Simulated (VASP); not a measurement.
# P (P-1) in VASP: single point with PBEsol

Aim: the single point of P with PBEsol.

Program: VASP 6.6.1. These are calculated values, not measurements. Logs are shortened: lines on timing, memory, paths and dates and some standing lists are left out, and cuts for length are marked.

## Step 1: The cell of the first run

The typed cell holds 2 atoms: a = 3.556 Å, b = 3.556 Å, c = 3.556 Å, α = 123.19°, β = 89.96°, γ = 116.96°.

## Step 2: Single point, PBEsol (atom 1 (P) moved by (-0.600, +0.300) A along [1 1 0] and z)

INCAR reads:

```
SYSTEM = P
ALGO = Normal
EDIFF = 1E-6
ENCUT = 520
GGA = PS
ISIF = 2
ISMEAR = 0
LASPH = .True.
LCHARG = .True.
LELF = .True.
LREAL = .False.
LVHAR = .True.
LWAVE = .False.
NBANDS = 12
NELM = 100
PREC = Accurate
SIGMA = 0.15
```

KPOINTS reads:

```
k-points
0
Gamma
  18 18 18
  0 0 0
```

POSCAR reads:

```
P
1.0
   -1.6915100431      2.5151650373      1.8589441358
    1.6915100431     -2.5151650373      1.8589441358
    1.6915100431      2.5151650373     -1.8589441358
P
2
Direct
    0.7996588783      0.0085902190      0.5402489432
    0.1966908900      0.9466908900      0.2500000000
```

Potentials or basis: VASP PAW PBE potentials, release 64 (P).

Command:

```bash
> cat potpaw_PBE.64/P/POTCAR > POTCAR
> mpirun -np 1 vasp_std > vasp.out
```

OUTCAR:

```text
SYSTEM = P
   EDIFF = 1E-6
   ENCUT = 520
   GGA = PS
   ISIF = 2
   ISMEAR = 0
   LASPH = .True.
   LREAL = .False.
   NELM = 100
   PREC = Accurate

 ion  position               nearest neighbor table
   1  0.800  0.009  0.540-   2 1.77   2 2.24   2 2.45   2 2.88
   2  0.197  0.947  0.250-   1 1.77   1 2.24   1 2.45   1 2.88

  LATTYP: Found a body centered orthorhombic cell.
 ALAT       =     3.3830200862
 B/A-ratio  =     1.0989849829
 C/A-ratio  =     1.4869347348

  Lattice vectors:

 A1 = (   1.6915100431,  -2.5151650373,  -1.8589441358)
 A2 = (  -1.6915100431,  -2.5151650373,   1.8589441358)
 A3 = (  -1.6915100431,   2.5151650373,  -1.8589441358)

Analysis of symmetry for initial positions (statically):
=====================================================================
 Subroutine PRICEL returns:
 Original cell was already a primitive cell.

 Routine SETGRP: Setting up the symmetry group for a
 body centered orthorhombic supercell.

 Subroutine GETGRP returns: Found  2 space group operations
 (whereof  1 operations were pure point group operations)
 out of a pool of  8 trial point group operations.

The static configuration has the point symmetry C_1 .
 The point group associated with its full space group is S_2 .

Analysis of symmetry for dynamics (positions and initial velocities):
=====================================================================
 Subroutine PRICEL returns:
 Original cell was already a primitive cell.

 Routine SETGRP: Setting up the symmetry group for a
 body centered orthorhombic supercell.

 Subroutine GETGRP returns: Found  2 space group operations
 (whereof  1 operations were pure point group operations)
 out of a pool of  8 trial point group operations.

The dynamic configuration has the point symmetry C_1 .
 The point group associated with its full space group is S_2 .

 Subroutine INISYM returns: Found  2 space group operations
 (whereof  1 operations are pure point group operations),
 and found     1 'primitive' translations

----------------------------------------------------------------------------------------

                                     Primitive cell

  volume of cell :      31.6350

  direct lattice vectors                    reciprocal lattice vectors
    -1.691510043  2.515165037  1.858944136     0.000000000  0.198794112  0.268969890
     1.691510043 -2.515165037  1.858944136     0.295593870  0.000000000  0.268969890
     1.691510043  2.515165037 -1.858944136     0.295593870  0.198794112  0.000000000

  length of vectors
     3.555690466  3.555690466  3.555690466     0.334460612  0.399650520  0.356223013

  position of ions in fractional coordinates (direct lattice)
     0.799658878  0.008590219  0.540248943
     0.196690890  0.946690890  0.250000000

  ion indices of the primitive-cell ions
   primitive index   ion index
                 1           1
                 2           2

----------------------------------------------------------------------------------------

 KPOINTS: k-points

Automatic generation of k-mesh.
 Grid dimensions read from file:
 generate k-points for:   18   18   18

 Generating k-lattice:

  Cartesian coordinates                     Fractional coordinates (reciprocal lattice)
     0.000000000  0.011044117  0.014942772     0.055555556 -0.000000000  0.000000000
     0.016421882  0.000000000  0.014942772    -0.000000000  0.055555556  0.000000000
     0.016421882  0.011044117  0.000000000    -0.000000000  0.000000000  0.055555556

  Length of vectors
     0.018581145  0.022202807  0.019790167

  Shift w.r.t. Gamma in fractional coordinates (k-lattice)
     0.000000000  0.000000000  0.000000000

 Subroutine IBZKPT returns following result:
 ===========================================

 Found   2920 irreducible k-points:

 Following reciprocal coordinates:
            Coordinates               Weight
  0.000000  0.000000  0.000000      1.000000
  0.055556  0.000000 -0.000000      2.000000
  0.000000  0.055556 -0.055556      2.000000
  0.111111  0.000000 -0.000000      2.000000
  0.000000  0.111111 -0.111111      2.000000
  0.166667  0.000000  0.000000      2.000000
[... 16 lines left out ...]
 -0.111111 -0.000000  0.055556      2.000000
  0.055556  0.055556 -0.111111      2.000000
 [... further k-points ...]
   k-points           NKPTS =   2920   k-points in BZ     NKDIM =   2920   number of bands    NBANDS=     12
   number of dos      NEDOS =    301   number of ions     NIONS =      2
   total plane-waves  NPLWV =  21952
   dimension x,y,z NGX =    28 NGY =   28 NGZ =   28
   dimension x,y,z NGXF=    56 NGYF=   56 NGZF=   56
   ions per type =               2
   NGX,Y,Z   is equivalent  to a cutoff of  13.09, 13.09, 13.09 a.u.
   NGXF,Y,Z  is equivalent  to a cutoff of  26.18, 26.18, 26.18 a.u.
 SYSTEM =  P
   PREC   = accura    normal or accurate (medium, high low for compatibility)
   ISTART =      0    job   : 0-new  1-cont  2-samecut
   ICHARG =      2    charge: 1-file 2-atom 10-const
   ISPIN  =      1    spin polarized calculation?
   LNONCOLLINEAR =      F non collinear calculations
   LSORBIT =      F    spin-orbit coupling
   LASPH  =      T    aspherical Exc in radial PAW
   ENCUT  =  520.0 eV  38.22 Ry    6.18 a.u.   6.61  6.61  6.61*2*pi/ulx,y,z
   NELM   =    100;   NELMIN=  2; NELMDL= -5     # of ELM steps
   EDIFF  = 0.1E-05   stopping-criterion for ELM
   LREAL  =      F    real-space projection
   EDIFFG = 0.1E-04   stopping-criterion for IOM
   NSW    =      0    number of steps for IOM
   IBRION =     -1    ionic relax: 0-MD 1-quasi-New 2-CG
   NFREE  =      0    steps in history (QN), initial steepest desc. (CG)
   ISIF   =      2    stress and relaxation
   ISYM   =      2    0-nonsym 1-usesym 2-fastsym
   POTIM  = 0.5000    time-step for ionic-motion
   TEBEG  =    0.0;   TEEND  =   0.0 temperature during run
   PSTRESS=    0.0 pullay stress
   NELECT =      10.0000    total number of electrons
   NUPDOWN=      -1.0000    fix difference up-down
   EMIN   =  10.00;   EMAX   =-10.00  energy-range for DOS
   EFERMI =   0.00;   METHOD = LEGACY
   ISMEAR =     0;   SIGMA  =   0.15  broadening in eV -4-tet -1-fermi 0-gaus
   EFERMI_NEDOS =   21; number of points for ismear=-14 and -15
   IALGO  =     38    algorithm
   IMIX   =      4    mixing-type and parameters
     AMIX     =   0.40;   BMIX     =  1.00
     AMIX_MAG =   1.60;   BMIX_MAG =  1.00
  volume/ion in A,a.u.               =      15.82       106.74
  Fermi-wavevector in a.u.,A,eV,Ry     =   1.115199  2.107421 16.921141  1.243669
  Thomas-Fermi vector in A             =   2.251801
   LORBIT       =      0    0 simple, 1 ext, 2 COOP (PROOUT), +10 PAW based schemes
   GGA     = PS    functional components
   LHFCALC =     F    Hartree Fock is set to
   AEXX    =    0.0000 exact exchange contribution
   IVDW    =     0    specifies the selected vdW correction
   LEPSILON=     F    determine dielectric tensor
   LRPA    =     F    only Hartree local field effects (RPA)
 non-spin polarized calculation
 Gauss-broadening in eV      SIGMA  =   0.15
  energy-cutoff  :      520.00
  volume of cell :       31.63
 maximum number of plane-waves:       868
   NGX = 13   NGY = 13   NGZ = 13

 number of electron      10.0000000 magnetization

 Free energy of the ion-electron system (eV)
  ---------------------------------------------------
  ext. energy  EPLUGINS =         0.00000000
  ---------------------------------------------------
  free energy    TOTEN  =        -9.26469265 eV

  energy without entropy =       -9.25571839  energy(sigma->0) =       -9.26020552

 E-fermi :   8.1356     XC(G=0): -10.8361

 val. band max:        8.1355136861   @ k =   0.1667   0.1111  -0.4444
 cond. band min:       8.1366339706   @ k =  -0.1667   0.0556  -0.2222
 fundamental gap:      0.0011202845
 Fermi energy:         8.1356153765

 k-point     1 :       0.0000    0.0000    0.0000
  band No.  band energies     occupation
      1      -8.3851      2.00000
      2       3.0349      2.00000
      3       5.8917      2.00000
      4       6.9292      2.00000
      5       7.8431      1.99418
      6       8.1428      0.94578
      7       8.3130      0.09438
      8      13.0206      0.00000
      9      14.8823      0.00000
     10      16.2442      0.00000
     11      16.9985      0.00000
     12      17.8356      0.00000

 k-point     2 :       0.0556    0.0000   -0.0000
  band No.  band energies     occupation
      1      -8.3433      2.00000
      2       2.7811      2.00000
      3       5.8003      2.00000
      4       6.7520      2.00000
      5       8.0584      1.53361
      6       8.1956      0.57166
      7       8.5522      0.00009
      8      13.0926      0.00000
      9      14.5718      0.00000
     10      16.4093      0.00000
     11      16.8062      0.00000
     12      17.5390      0.00000

 k-point     3 :       0.0000    0.0556   -0.0556
  band No.  band energies     occupation
      1      -8.3513      2.00000
      2       3.0046      2.00000
      3       5.4776      2.00000
      4       6.8885      2.00000
      5       7.7722      1.99939
      6       8.2351      0.34851
      7       8.6670      0.00000
      8      13.0230      0.00000
      9      14.8099      0.00000
     10      16.1240      0.00000
     11      16.9934      0.00000
     12      18.0183      0.00000

 k-point     4 :       0.1111    0.0000   -0.0000
  band No.  band energies     occupation
      1      -8.2184      2.00000
      2       2.1260      2.00000
      3       5.6022      2.00000
      4       6.4828      2.00000
      5       8.0014      1.79418
      6       8.6478      0.00000
      7       9.2324      0.00000
      8      13.2969      0.00000
      9      13.9838      0.00000
     10      16.2444      0.00000
     11      16.3888      0.00000
     12      17.7489      0.00000

 k-point     5 :       0.0000    0.1111   -0.1111
  band No.  band energies     occupation
      1      -8.2512      2.00000
      2       2.8958      2.00000
      3       4.6595      2.00000
      4       6.7868      2.00000
      5       7.7399      1.99981
      6       8.1999      0.54416
      7       9.4349      0.00000
      8      12.9747      0.00000
      9      14.7263      0.00000
     10      15.8688      0.00000
     11      16.9660      0.00000
     12      17.9730      0.00000
[... 228 lines left out ...]
      1      -8.3259      2.00000
      2       2.7712      2.00000
      3       5.8322      2.00000
      4       6.4977      2.00000
      5       7.6790      1.99998
      6       8.5402      0.00014
      7       8.8740      0.00000
      8      12.8521      0.00000
      9      14.3783      0.00000
     10      16.5457      0.00000
     11      16.9182      0.00000
     12      17.9053      0.00000

 k-point    22 :       0.0556    0.0556   -0.0000
  band No.  band energies     occupation
      1      -8.2412      2.00000
      2       2.5712      2.00000
      3       5.1801      2.00000
      4       6.1931      2.00000
      5       8.0339      1.66228
      6       8.7935      0.00000
      7       9.1452      0.00000
      8      13.3523      0.00000
      9      14.5602      0.00000
     10      15.5606      0.00000
     11      16.4445      0.00000
     12      18.2163      0.00000

 k-point    23 :      -0.1111   -0.0000    0.0556
  band No.  band energies     occupation
      1      -8.2279      2.00000
      2       2.1905      2.00000
      3       5.7954      2.00000
      4       6.2411      2.00000
      5       7.8739      1.98638
      6       8.9390      0.00000
      7       9.2153      0.00000
      8      12.8322      0.00000
      9      13.8725      0.00000
     10      16.3646      0.00000
     11      17.4369      0.00000
     12      17.6316      0.00000

 k-point    24 :       0.0556    0.0556   -0.1111
  band No.  band energies     occupation
      1      -8.2486      2.00000
      2       2.6566      2.00000
      3       5.1227      2.00000
      4       6.3426      2.00000
      5       7.7449      1.99977
      6       8.7732      0.00000
      7       9.4297      0.00000
      8      12.7263      0.00000
      9      14.1089      0.00000
     10      16.4443      0.00000
     11      17.4145      0.00000
     12      17.8271      0.00000

 [... further k-points ...]

------------------------ aborting loop because EDIFF is reached ----------------------------------------

  FORCE on cell =-STRESS in cart. coord.  units (eV):
  Direction    XX          YY          ZZ          XY          YZ          ZX
  --------------------------------------------------------------------------------------
  -------------------------------------------------------------------------------------
  Total        9.4397984      3.3336932      7.2006252     -3.3995871      2.7967521     -8.8513990
  in kB      478.0858662    168.8374595    364.6812123   -172.1747099    141.6436662   -448.2859254
  external PRESSURE =     337.2015126 kB  Pullay stress =       0.0000000 kB

 VOLUME and BASIS-vectors are now :
 -----------------------------------------------------------------------------
  energy-cutoff  :      520.00
  volume of cell :       31.63
      direct lattice vectors                 reciprocal lattice vectors
    -1.691510043  2.515165037  1.858944136     0.000000000  0.198794112  0.268969890
     1.691510043 -2.515165037  1.858944136     0.295593870  0.000000000  0.268969890
     1.691510043  2.515165037 -1.858944136     0.295593870  0.198794112  0.000000000

 POSITION                                       TOTAL-FORCE (eV/Angst)
 -----------------------------------------------------------------------------------
     -0.42426      3.34848      0.49820         7.598150     -0.522931     -6.952303
      1.69151     -1.25758      1.66075        -7.598150      0.522931      6.952303
 -----------------------------------------------------------------------------------
    total drift:                               -0.000000     -0.000000      0.000000

  FREE ENERGIE OF THE ION-ELECTRON SYSTEM (eV)
  ---------------------------------------------------
  free  energy   TOTEN  =        -9.2646926460 eV

  energy  without entropy=       -9.2557183877  energy(sigma->0) =       -9.26020552
```

It took 26 min on 1 thread of Intel Xeon 8259CL, shared host; peak memory 0.87 GiB.

Results:

| Item | Value |
| --- | --- |
| Free energy | -9.2647 eV |
| Pressure | 33.7 GPa |
| Largest force | 10.312 eV/Å |
| Band gap on the k mesh | zero (bands 5 and 6 overlap by 2.72 eV) |

Forces on the atoms (eV/Å):
```
P    7.598 -0.523 -6.952
P   -7.598  0.523  6.952
```

Stress tensor (GPa, compression positive):
```
 47.81 -17.22 -44.83
-17.22  16.88  14.16
-44.83  14.16  36.47
```

Caveat: the cell differs from its parent crystal (atom 1 (P) moved by (-0.600, +0.300) A along [1 1 0] and z); the stress differs along the axes, from 17 to 48 GPa; the PAW data sets were made with another functional, which shifts forces and pressure a little.
